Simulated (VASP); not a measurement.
# SnO in VASP: further runs

The runs below take SnO through single point, with PBE+D3(BJ).

All numbers are computed with VASP 6.6.1; they aren't measurements. Logs are shortened: lines on timing, memory, paths and dates and some standing lists are left out, and cuts for length are marked.

**1. The cell of the first run**

The cell holds a slab with vacuum, 8 atoms: a = 3.940 Å, b = 3.376 Å, c = 22.827 Å, α = 90.00°, β = 90.00°, γ = 90.00°.

**2. Single point, PBE+D3(BJ) (layers slid over each other)**

INCAR reads:

```
ALGO = Normal
DIPOL = 0.5 0.5 0.401
EDIFF = 1E-6
ENCUT = 520
GGA = PE
GGA_COMPAT = False
IDIPOL = 3
ISIF = 2
ISMEAR = 0
IVDW = 12
LASPH = True
LCHARG = False
LDIPOL = True
LREAL = False
LWAVE = False
NBANDS = 50
NELM = 120
NELMDL = -8
PREC = Accurate
SIGMA = 0.05
```

KPOINTS reads:

```
k-points
0
Gamma
  7 8 1
```

POSCAR reads:

```
SnO
1.0
    3.9397224397      0.0000000000      0.0000000000
    0.0000000000      3.3762906050      0.0000000000
    0.0000000000      0.0000000000     22.8268132960
Sn O
4 4
Direct
    0.1289478484      0.2500000000      0.3138154483
    0.6289478484      0.7500000000      0.1971365841
   -0.1210521516      0.2500000000      0.6057268317
    0.3789478484      0.7500000000      0.4890479675
    0.4310521516      0.7500000000      0.2846288212
   -0.0689478484      0.2500000000      0.2263232112
    0.1810521516      0.7500000000      0.5765402046
   -0.3189478484      0.2500000000      0.5182345946
```

Potentials or basis: VASP PAW PBE potentials, release 64 (Sn_d, O).

Launch:

```sh
cat potpaw_PBE.64/Sn_d/POTCAR potpaw_PBE.64/O/POTCAR > POTCAR
mpirun -np 1 vasp_std > vasp.out
```

OUTCAR:

```text
EDIFF = 1E-6
   ENCUT = 520
   GGA = PE
   ISIF = 2
   ISMEAR = 0
   IVDW = 12
   LASPH = True
   LREAL = False
   NELM = 120
   NELMDL = -8
   PREC = Accurate
 IVDW          = 12

 ion  position               nearest neighbor table
   1  0.129  0.250  0.314-   6 2.14   5 2.17   5 2.17   2 3.72   2 3.72   2 3.72   2 3.72
   2  0.629  0.750  0.197-   5 2.14   6 2.17   6 2.17   1 3.72   1 3.72   1 3.72   1 3.72
   3  0.879  0.250  0.606-   8 2.14   7 2.17   7 2.17   4 3.72   4 3.72   4 3.72   4 3.72
   4  0.379  0.750  0.489-   7 2.14   8 2.17   8 2.17   3 3.72   3 3.72   3 3.72   3 3.72
   5  0.431  0.750  0.285-   2 2.14   1 2.17   1 2.17
   6  0.931  0.250  0.226-   1 2.14   2 2.17   2 2.17
   7  0.181  0.750  0.577-   4 2.14   3 2.17   3 2.17
   8  0.681  0.250  0.518-   3 2.14   4 2.17   4 2.17

  LATTYP: Found a simple orthorhombic cell.
 ALAT       =     3.3762906050
 B/A-ratio  =     1.1668789511
 C/A-ratio  =     6.7609148520

  Lattice vectors:

 A1 = (   0.0000000000,  -3.3762906050,   0.0000000000)
 A2 = (   3.9397224397,   0.0000000000,   0.0000000000)
 A3 = (   0.0000000000,   0.0000000000,  22.8268132960)

Analysis of symmetry for initial positions (statically):
=====================================================================
 Subroutine PRICEL returns:
 Original cell was already a primitive cell.

 Routine SETGRP: Setting up the symmetry group for a
 simple orthorhombic supercell.

 Subroutine GETGRP returns: Found  2 space group operations
 (whereof  1 operations were pure point group operations)
 out of a pool of  8 trial point group operations.

The static configuration has the point symmetry C_1 .
 The point group associated with its full space group is C_1h.

Analysis of symmetry for dynamics (positions and initial velocities):
=====================================================================
 Subroutine PRICEL returns:
 Original cell was already a primitive cell.

 Routine SETGRP: Setting up the symmetry group for a
 simple orthorhombic supercell.

 Subroutine GETGRP returns: Found  2 space group operations
 (whereof  1 operations were pure point group operations)
 out of a pool of  8 trial point group operations.

The dynamic configuration has the point symmetry C_1 .
 The point group associated with its full space group is C_1h.

 Subroutine INISYM returns: Found  2 space group operations
 (whereof  1 operations are pure point group operations),
 and found     1 'primitive' translations

----------------------------------------------------------------------------------------

                                     Primitive cell

  volume of cell :     303.6342

  direct lattice vectors                    reciprocal lattice vectors
     3.939722440  0.000000000  0.000000000     0.253824988  0.000000000  0.000000000
     0.000000000  3.376290605  0.000000000     0.000000000  0.296183035  0.000000000
     0.000000000  0.000000000 22.826813296     0.000000000  0.000000000  0.043808130

  length of vectors
     3.939722440  3.376290605 22.826813296     0.253824988  0.296183035  0.043808130

  position of ions in fractional coordinates (direct lattice)
     0.128947848  0.250000000  0.313815448
     0.628947848  0.750000000  0.197136584
     0.878947848  0.250000000  0.605726832
     0.378947848  0.750000000  0.489047967
     0.431052152  0.750000000  0.284628821
     0.931052152  0.250000000  0.226323211
     0.181052152  0.750000000  0.576540205
     0.681052152  0.250000000  0.518234595

  ion indices of the primitive-cell ions
   primitive index   ion index
                 1           1
                 2           2
                 3           3
                 4           4
                 5           5
                 6           6
                 7           7
                 8           8

----------------------------------------------------------------------------------------

 KPOINTS: k-points

Automatic generation of k-mesh.
 Grid dimensions read from file:
 generate k-points for:    7    8    1

 Generating k-lattice:

  Cartesian coordinates                     Fractional coordinates (reciprocal lattice)
     0.036260713  0.000000000  0.000000000     0.142857143  0.000000000  0.000000000
     0.000000000  0.037022879  0.000000000     0.000000000  0.125000000  0.000000000
     0.000000000  0.000000000  0.043808130     0.000000000  0.000000000  1.000000000

  Length of vectors
     0.036260713  0.037022879  0.043808130

  Shift w.r.t. Gamma in fractional coordinates (k-lattice)
     0.000000000  0.000000000  0.000000000

 Subroutine IBZKPT returns following result:
 ===========================================

 Found     20 irreducible k-points:

 Following reciprocal coordinates:
            Coordinates               Weight
  0.000000  0.000000  0.000000      1.000000
  0.142857  0.000000  0.000000      2.000000
  0.285714  0.000000  0.000000      2.000000
  0.428571  0.000000  0.000000      2.000000
  0.000000  0.125000  0.000000      2.000000
  0.142857  0.125000  0.000000      4.000000
[... 12 lines left out ...]
  0.285714  0.500000  0.000000      2.000000
  0.428571  0.500000  0.000000      2.000000
   k-points           NKPTS =     20   k-points in BZ     NKDIM =     20   number of bands    NBANDS=     50
   number of dos      NEDOS =    301   number of ions     NIONS =      8
   total plane-waves  NPLWV = 151200
   dimension x,y,z NGX =    30 NGY =   28 NGZ =  180
   dimension x,y,z NGXF=    60 NGYF=   56 NGZF=  360
   ions per type =               4   4
   NGX,Y,Z   is equivalent  to a cutoff of  12.66, 13.79, 13.11 a.u.
   NGXF,Y,Z  is equivalent  to a cutoff of  25.32, 27.57, 26.22 a.u.
 SYSTEM =  unknown system
   PREC   = accura    normal or accurate (medium, high low for compatibility)
   ISTART =      0    job   : 0-new  1-cont  2-samecut
   ICHARG =      2    charge: 1-file 2-atom 10-const
   ISPIN  =      1    spin polarized calculation?
   LNONCOLLINEAR =      F non collinear calculations
   LSORBIT =      F    spin-orbit coupling
   LASPH  =      T    aspherical Exc in radial PAW
   ENCUT  =  520.0 eV  38.22 Ry    6.18 a.u.   7.33  6.28 42.44*2*pi/ulx,y,z
   NELM   =    120;   NELMIN=  2; NELMDL= -8     # of ELM steps
   EDIFF  = 0.1E-05   stopping-criterion for ELM
   LREAL  =      F    real-space projection
   EDIFFG = 0.1E-04   stopping-criterion for IOM
   NSW    =      0    number of steps for IOM
   IBRION =     -1    ionic relax: 0-MD 1-quasi-New 2-CG
   NFREE  =      0    steps in history (QN), initial steepest desc. (CG)
   ISIF   =      2    stress and relaxation
   ISYM   =      2    0-nonsym 1-usesym 2-fastsym
   POTIM  = 0.5000    time-step for ionic-motion
   TEBEG  =    0.0;   TEEND  =   0.0 temperature during run
   PSTRESS=    0.0 pullay stress
   NELECT =      80.0000    total number of electrons
   NUPDOWN=      -1.0000    fix difference up-down
   EMIN   =  10.00;   EMAX   =-10.00  energy-range for DOS
   EFERMI =   0.00;   METHOD = LEGACY
   ISMEAR =     0;   SIGMA  =   0.05  broadening in eV -4-tet -1-fermi 0-gaus
   EFERMI_NEDOS =   21; number of points for ismear=-14 and -15
   IALGO  =     38    algorithm
   IMIX   =      4    mixing-type and parameters
     AMIX     =   0.40;   BMIX     =  1.00
     AMIX_MAG =   1.60;   BMIX_MAG =  1.00
  volume/ion in A,a.u.               =      37.95       256.13
  Fermi-wavevector in a.u.,A,eV,Ry     =   1.049513  1.983292 14.986518  1.101478
  Thomas-Fermi vector in A             =   2.184479
   LORBIT       =      0    0 simple, 1 ext, 2 COOP (PROOUT), +10 PAW based schemes
   GGA     = PE    functional components
   LHFCALC =     F    Hartree Fock is set to
   AEXX    =    0.0000 exact exchange contribution
   IVDW    =    12    specifies the selected vdW correction
   LEPSILON=     F    determine dielectric tensor
   LRPA    =     F    only Hartree local field effects (RPA)
 non-spin polarized calculation
 Gauss-broadening in eV      SIGMA  =   0.05
  energy-cutoff  :      520.00
  volume of cell :      303.63
 maximum number of plane-waves:      8229
 NGX is ok and might be reduce to    30
   NGX = 15   NGY = 13   NGZ = 85

 number of electron      80.0000016 magnetization

 dipolmoment           0.000000      0.000000     -0.005089 electrons x Angstroem

 Free energy of the ion-electron system (eV)
  ---------------------------------------------------
  ext. energy  EPLUGINS =         0.00000000
  ---------------------------------------------------
  free energy    TOTEN  =       -44.78257899 eV

  energy without entropy =      -44.78257899  energy(sigma->0) =      -44.78257899

 E-fermi :   0.0232     XC(G=0):  -5.5747

 val. band max:       -0.1995365849   @ k =   0.2857   0.3750   0.0000
 cond. band min:       2.0878941786   @ k =   0.4286   0.0000   0.0000
 fundamental gap:      2.2874307635
 Fermi energy:         0.0232153271

 k-point     1 :       0.0000    0.0000    0.0000
  band No.  band energies     occupation
      1     -20.8657      2.00000
      2     -20.7971      2.00000
      3     -20.5577      2.00000
      4     -20.4936      2.00000
      5     -20.4888      2.00000
      6     -20.4548      2.00000
[... 42 lines left out ...]
     49       5.9524      0.00000
     50       6.2784      0.00000

 k-point     2 :       0.1429    0.0000    0.0000
  band No.  band energies     occupation
      1     -20.8551      2.00000
      2     -20.7865      2.00000
      3     -20.5736      2.00000
      4     -20.5048      2.00000
      5     -20.4870      2.00000
      6     -20.4559      2.00000
[... 946 lines left out ...]
 k-point    20 :       0.4286    0.5000    0.0000
  band No.  band energies     occupation
      1     -20.8652      2.00000
      2     -20.8629      2.00000
      3     -20.7966      2.00000
      4     -20.7932      2.00000
      5     -20.4609      2.00000
      6     -20.4607      2.00000
[... 42 lines left out ...]
     49       6.6632      0.00000
     50       6.8486      0.00000

------------------------ aborting loop because EDIFF is reached ----------------------------------------

 vacuum level on the upper side and lower side of the slab       (xc-potential included)        -0.189        -0.114

 Edisp (eV)   -1.33517

 E8    (eV) :    -0.5932

  FORCE on cell =-STRESS in cart. coord.  units (eV):
  Direction    XX          YY          ZZ          XY          YZ          ZX
  --------------------------------------------------------------------------------------
  -------------------------------------------------------------------------------------
  Total       0.00941     0.08322    -0.16200     0.00000     0.00000     0.08934
  in kB       0.04963     0.43911    -0.85481     0.00000     0.00000     0.47140
  external pressure =       -0.12 kB  Pullay stress =        0.00 kB

 VOLUME and BASIS-vectors are now :
 -----------------------------------------------------------------------------
  energy-cutoff  :      520.00
  volume of cell :      303.63
      direct lattice vectors                 reciprocal lattice vectors
     3.939722440  0.000000000  0.000000000     0.253824988  0.000000000  0.000000000
     0.000000000  3.376290605  0.000000000     0.000000000  0.296183035  0.000000000
     0.000000000  0.000000000 22.826813296     0.000000000  0.000000000  0.043808130

 POSITION                                       TOTAL-FORCE (eV/Angst)
 -----------------------------------------------------------------------------------
      0.50802      0.84407      7.16341        -0.043709      0.000000      0.168902
      2.47788      2.53222      4.50000        -0.028298      0.000000     -0.070879
      3.46281      0.84407     13.82681        -0.031095      0.000000      0.066879
      1.49295      2.53222     11.16341        -0.008762      0.000000     -0.160190
      1.69823      2.53222      6.49717         0.024484      0.000000      0.022445
      3.66809      0.84407      5.16624         0.025056      0.000000     -0.020175
      0.71330      2.53222     13.16058         0.023994      0.000000      0.007463
      2.68316      0.84407     11.82964         0.038329      0.000000     -0.014446
 -----------------------------------------------------------------------------------
    total drift:                               -0.001238      0.000000     -0.000053

  FREE ENERGIE OF THE ION-ELECTRON SYSTEM (eV)
  ---------------------------------------------------
  free  energy   TOTEN  =       -46.1177536835 eV

  energy  without entropy=      -46.1177536835  energy(sigma->0) =      -46.11775368

 vacuum level on the upper side and lower side of the slab         4.946         5.025
```

Wall time 6.4 min (1 thread of Oxide Virtual Turin-like, shared host); peak memory 0.5 GiB.

What came out:

```
Free energy                : -46.1178 eV
Largest force              : 0.174 eV/Å
Band gap on the k mesh     : 2.29 eV (least direct gap 2.68 eV)
Dispersion energy per atom : -0.167 eV
```

Forces in eV/Å, atoms in the order of the input:
```
Sn  -0.044  0.000  0.169
Sn  -0.028  0.000 -0.071
Sn  -0.031  0.000  0.067
Sn  -0.009  0.000 -0.160
O    0.024  0.000  0.022
O    0.025  0.000 -0.020
O    0.024  0.000  0.007
O    0.038  0.000 -0.014
```

Levels at points of the mesh, in eV from the valence-band top:
```csv
k point,band 36,band 37,band 38,band 39,band 40,band 41,band 42,band 43,band 44,band 45
"(0.00, 0.00, 0.00)",-2.06,-1.49,-1.39,-0.54,-0.05,3.31,3.54,3.60,4.44,4.88
"(0.00, 0.50, 0.00)",-2.02,-0.46,-0.42,-0.38,-0.33,2.49,2.49,2.66,2.67,6.15
```

Caveat: the cell differs from its parent crystal (layers slid over each other); spin-orbit coupling is left out, which moves the levels of the heavy elements.

(Part 1 of 2 ends here.)
